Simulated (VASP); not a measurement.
# CoBr4 (Cmmm) in VASP: single point with r2SCAN

Aim: the single point of CoBr4 with r2SCAN.

All numbers are computed with VASP 6.6.1; they aren't measurements. Logs are shortened: lines on timing, memory, paths and dates and some standing lists are left out, and cuts for length are marked.

**1. The cell of the first run**

Symmetry: Cmmm, No. 65, orthorhombic system. The conventional cell has a = 8.323 Å, b = 8.740 Å, c = 3.737 Å, α = 90.00°, β = 90.00°, γ = 90.00°. Within 3.5 Å of Br (site symmetry m2m) lie 2 Co at 2.50 Å and 5 Br at 3.31 to 3.44 Å. Br (site symmetry 2mm) has 1 Co at 2.37 Å within 3.1 Å. Within 3.1 Å of Co (site symmetry mmm) lie 6 Br at 2.37 to 2.50 Å.

**2. Single point, r2SCAN**

Input file POSCAR:

```
CoBr4
1.0
    4.1614570000      4.3698190000      0.0000000000
    4.1614570000     -4.3698190000      0.0000000000
    0.0000000000      0.0000000000     -3.7368620000
Br Co
4 1
Direct
    0.1894000000      0.8106000000      0.5000000000
    0.8106000000      0.1894000000      0.5000000000
    0.2852000000      0.2852000000      0.0000000000
    0.7148000000      0.7148000000      0.0000000000
    0.0000000000      0.0000000000      0.0000000000
```

Input file INCAR.step1:

```
  ALGO = Normal
  EDIFF = 1E-4
  ENCUT = 520
  GGA = PE
  ISMEAR = -1
  LASPH = T
  LCHARG = F
  LREAL = F
  LWAVE = T
  NBANDS = 26
  NELM = 60
  PREC = Accurate
  SIGMA = 0.1
```

Input file INCAR.step2:

```
  ALGO = Normal
  EDIFF = 1E-7
  ENCUT = 520
  ISIF = 2
  ISMEAR = -1
  ISTART = 1
  LASPH = T
  LCHARG = T
  LELF = T
  LMIXTAU = T
  LREAL = F
  LVHAR = T
  LWAVE = F
  METAGGA = R2SCAN
  NBANDS = 26
  NELM = 60
  PREC = Accurate
  SIGMA = 0.1
```

Input file KPOINTS:

```
k-points
0
Gamma
  6 6 9
```

Potentials or basis: VASP PAW PBE potentials, release 64 (Br, Co).

Command:

```console
cat potpaw_PBE.64/Br/POTCAR potpaw_PBE.64/Co/POTCAR > POTCAR
cp INCAR.step1 INCAR
mpirun -np 1 vasp_std > vasp.out
cp INCAR.step2 INCAR
mpirun -np 1 vasp_std > vasp.out
```

OUTCAR:

```text
EDIFF = 1E-7
   ENCUT = 520
   ISIF = 2
   ISMEAR = -1
   ISTART = 1
   LASPH = T
   LREAL = F
   METAGGA = R2SCAN
   NELM = 60
   PREC = Accurate

 ion  position               nearest neighbor table
   1  0.189  0.811  0.500-   5 2.50   5 2.50
   2  0.811  0.189  0.500-   5 2.50   5 2.50
   3  0.285  0.285  0.000-   5 2.37
   4  0.715  0.715  0.000-   5 2.37
   5  0.000  0.000  0.000-   3 2.37   4 2.37   1 2.50   2 2.50   1 2.50   2 2.50

  LATTYP: Found a base centered orthorhombic cell.
 ALAT       =     8.3229140000
 B/A-ratio  =     1.0500694829
 C/A-ratio  =     0.4489848147

  Lattice vectors:

 A1 = (   4.1614570000,   4.3698190000,   0.0000000000)
 A2 = (   4.1614570000,  -4.3698190000,   0.0000000000)
 A3 = (   0.0000000000,   0.0000000000,  -3.7368620000)

Analysis of symmetry for initial positions (statically):
=====================================================================
 Subroutine PRICEL returns:
 Original cell was already a primitive cell.

 Routine SETGRP: Setting up the symmetry group for a
 base centered orthorhombic supercell.

 Subroutine GETGRP returns: Found  8 space group operations
 (whereof  8 operations were pure point group operations)
 out of a pool of  8 trial point group operations.

The static configuration has the point symmetry D_2h.

Analysis of symmetry for dynamics (positions and initial velocities):
=====================================================================
 Subroutine PRICEL returns:
 Original cell was already a primitive cell.

 Routine SETGRP: Setting up the symmetry group for a
 base centered orthorhombic supercell.

 Subroutine GETGRP returns: Found  8 space group operations
 (whereof  8 operations were pure point group operations)
 out of a pool of  8 trial point group operations.

The dynamic configuration has the point symmetry D_2h.

 Subroutine INISYM returns: Found  8 space group operations
 (whereof  8 operations are pure point group operations),
 and found     1 'primitive' translations

----------------------------------------------------------------------------------------

                                     Primitive cell

  volume of cell :     135.9083

[... 91 lines left out ...]
   LASPH  =      T    aspherical Exc in radial PAW
   ENCUT  =  520.0 eV  38.22 Ry    6.18 a.u.  11.22 11.22  6.95*2*pi/ulx,y,z
   NELM   =     60;   NELMIN=  2; NELMDL=  0     # of ELM steps
   EDIFF  = 0.1E-06   stopping-criterion for ELM
   LREAL  =      F    real-space projection
   EDIFFG = 0.1E-05   stopping-criterion for IOM
   NSW    =      0    number of steps for IOM
   IBRION =     -1    ionic relax: 0-MD 1-quasi-New 2-CG
   NFREE  =      0    steps in history (QN), initial steepest desc. (CG)
   ISIF   =      2    stress and relaxation
   ISYM   =      2    0-nonsym 1-usesym 2-fastsym
   POTIM  = 0.5000    time-step for ionic-motion
   TEBEG  =    0.0;   TEEND  =   0.0 temperature during run
   PSTRESS=    0.0 pullay stress
   NELECT =      37.0000    total number of electrons
   NUPDOWN=      -1.0000    fix difference up-down
   EMIN   =  10.00;   EMAX   =-10.00  energy-range for DOS
   EFERMI =   0.00;   METHOD = LEGACY
   ISMEAR =    -1;   SIGMA  =   0.10  broadening in eV -4-tet -1-fermi 0-gaus
   EFERMI_NEDOS =   21; number of points for ismear=-14 and -15
   IALGO  =     38    algorithm
   IMIX   =      4    mixing-type and parameters
     AMIX     =   0.40;   BMIX     =  1.00
     AMIX_MAG =   1.60;   BMIX_MAG =  1.00
  volume/ion in A,a.u.               =      27.18       183.43
  Fermi-wavevector in a.u.,A,eV,Ry     =   1.061028  2.005052 15.317167  1.125780
  Thomas-Fermi vector in A             =   2.196430
   LORBIT       =      0    0 simple, 1 ext, 2 COOP (PROOUT), +10 PAW based schemes
   METAGGA = R2SCAN    functional components
   LHFCALC =     F    Hartree Fock is set to
   AEXX    =    0.0000 exact exchange contribution
   IVDW    =     0    specifies the selected vdW correction
   LEPSILON=     F    determine dielectric tensor
   LRPA    =     F    only Hartree local field effects (RPA)
 non-spin polarized calculation
  energy-cutoff  :      520.00
  volume of cell :      135.91
 maximum number of plane-waves:      3680
 NGX is ok and might be reduce to    48
   NGX = 23   NGY = 23   NGZ = 13

 number of electron      36.9999981 magnetization

 Free energy of the ion-electron system (eV)
  ---------------------------------------------------
  ext. energy  EPLUGINS =         0.00000000
  ---------------------------------------------------
  free energy    TOTEN  =       -67.41871980 eV

  energy without entropy =      -67.23500516  energy(sigma->0) =      -67.32686248

 E-fermi :   0.5790     XC(G=0):  -9.1989

 val. band max:        0.5702970983   @ k =   0.0000   0.0000   0.0000
 cond. band min:       0.5845697761   @ k =   0.5000   0.1667   0.1111
 fundamental gap:      0.0142726779
 Fermi energy:         0.5789901093

 k-point     1 :       0.0000    0.0000    0.0000
  band No.  band energies     occupation
      1     -14.8825      2.00000
      2     -14.0156      2.00000
      3     -13.5266      2.00000
      4     -13.3833      2.00000
      5      -4.3500      2.00000
      6      -3.0625      2.00000
[... 685 lines left out ...]
     25       9.7160      0.00000
     26      10.5075      0.00000

 [... further k-points ...]

------------------------ aborting loop because EDIFF is reached ----------------------------------------

  FORCE on cell =-STRESS in cart. coord.  units (eV):
  Direction    XX          YY          ZZ          XY          YZ          ZX
  --------------------------------------------------------------------------------------
  -------------------------------------------------------------------------------------
  Total       -1.6357676     -1.6001667     -5.0131436      0.0000000      0.0000000      0.0000000
  in kB      -19.2835181    -18.8638311    -59.0982765      0.0000000      0.0000000      0.0000000
  external PRESSURE =     -32.4152086 kB  Pullay stress =       0.0000000 kB

 VOLUME and BASIS-vectors are now :
 -----------------------------------------------------------------------------
  energy-cutoff  :      520.00
  volume of cell :      135.91
      direct lattice vectors                 reciprocal lattice vectors
     4.161457000  4.369819000  0.000000000     0.120150226  0.114421215  0.000000000
     4.161457000 -4.369819000  0.000000000     0.120150226 -0.114421215  0.000000000
     0.000000000  0.000000000 -3.736862000     0.000000000  0.000000000 -0.267604209

 POSITION                                       TOTAL-FORCE (eV/Angst)
 -----------------------------------------------------------------------------------
      4.16146     -2.71453     -1.86843         0.000000     -0.568204     -0.000000
      4.16146      2.71453     -1.86843         0.000000      0.568204      0.000000
      2.37370      0.00000      0.00000        -0.331334     -0.000000     -0.000000
      5.94922      0.00000      0.00000         0.331334     -0.000000      0.000000
      0.00000      0.00000      0.00000         0.000000     -0.000000      0.000000
 -----------------------------------------------------------------------------------
    total drift:                                0.000000      0.000000      0.000000

  FREE ENERGIE OF THE ION-ELECTRON SYSTEM (eV)
  ---------------------------------------------------
  free  energy   TOTEN  =       -67.4187197984 eV

  energy  without entropy=      -67.2350051575  energy(sigma->0) =      -67.32686248
```

OSZICAR.step1:

```text
N       E                     dE             d eps       ncg     rms          rms(c)
DAV:   1     0.289585381206E+03    0.28959E+03   -0.15068E+04  3380   0.124E+03
DAV:   2     0.134810131658E+02   -0.27610E+03   -0.26317E+03  3896   0.273E+02
DAV:   3    -0.178068675934E+02   -0.31288E+02   -0.30629E+02  4250   0.102E+02
DAV:   4    -0.185314587475E+02   -0.72459E+00   -0.72241E+00  4320   0.183E+01
DAV:   5    -0.185502460610E+02   -0.18787E-01   -0.18781E-01  4964   0.268E+00    0.185E+01
DAV:   6    -0.400542947654E+02   -0.21504E+02   -0.62331E+01  3744   0.132E+02    0.533E+01
DAV:   7    -0.175326413160E+02    0.22522E+02   -0.24106E+01  3732   0.739E+01    0.170E+01
DAV:   8    -0.146104194712E+02    0.29222E+01   -0.95875E+00  4568   0.654E+01    0.709E+00
DAV:   9    -0.145655449794E+02    0.44874E-01   -0.29342E+00  4880   0.229E+01    0.458E+00
DAV:  10    -0.144899500189E+02    0.75595E-01   -0.19870E-01  4618   0.447E+00    0.320E+00
DAV:  11    -0.144541699430E+02    0.35780E-01   -0.33875E-02  4756   0.176E+00    0.202E+00
DAV:  12    -0.144286379723E+02    0.25532E-01   -0.24026E-02  4820   0.274E+00    0.953E-01
DAV:  13    -0.144282011943E+02    0.43678E-03   -0.29012E-03  3790   0.373E-01    0.848E-01
DAV:  14    -0.144238320551E+02    0.43691E-02   -0.37898E-03  4666   0.114E+00    0.269E-01
DAV:  15    -0.144235532624E+02    0.27879E-03   -0.60706E-04  4442   0.230E-01    0.146E-01
DAV:  16    -0.144234197346E+02    0.13353E-03   -0.14431E-04  2042   0.228E-01    0.286E-02
DAV:  17    -0.144234188804E+02    0.85420E-06   -0.61892E-05  1902   0.602E-02
   1 F= -.14423419E+02 E0= -.14327316E+02  d E =-.192205E+00
```

It took 16 min on 1 thread of Intel Xeon Platinum 8259CL at 2.50GHz (Skylake/Cascade Lake), shared host; peak memory 0.4 GiB.

What came out:

* Free energy: -67.4187 eV
* Pressure: -3.2 GPa
* Largest force: 0.568 eV/Å
* Band gap on the k mesh: zero (an odd number of electrons rules out a gap without spin polarisation)

Forces on the atoms (eV/Å):
```
Br   0.000 -0.568  0.000
Br   0.000  0.568  0.000
Br  -0.331  0.000  0.000
Br   0.331  0.000  0.000
Co   0.000  0.000  0.000
```

Levels at points of the mesh, in eV from the Fermi level:
```csv
k point,band 17,band 18,band 19,band 20,band 21,band 22
"(0.00, 0.00, 0.00)",-0.01,0.21,0.22,1.33,1.44,5.95
"(0.50, 0.00, 0.00)",-0.27,-0.07,0.04,1.34,1.68,7.16
"(0.50, 0.50, 0.00)",-0.35,-0.15,0.17,0.87,1.28,7.12
```

Caveat: the cell stands under tension; the PAW data sets were made with another functional, which shifts forces and pressure a little; an odd number of electrons without spin polarisation forces a metal; a magnetic or distorted state may lie lower; the run has no spin polarisation; semilocal functionals often make such compounds metallic where correlation or magnetic order opens a gap, which also shifts bond lengths. Spin polarisation is off, so any magnetic state and its effect on volume and gap are missing.
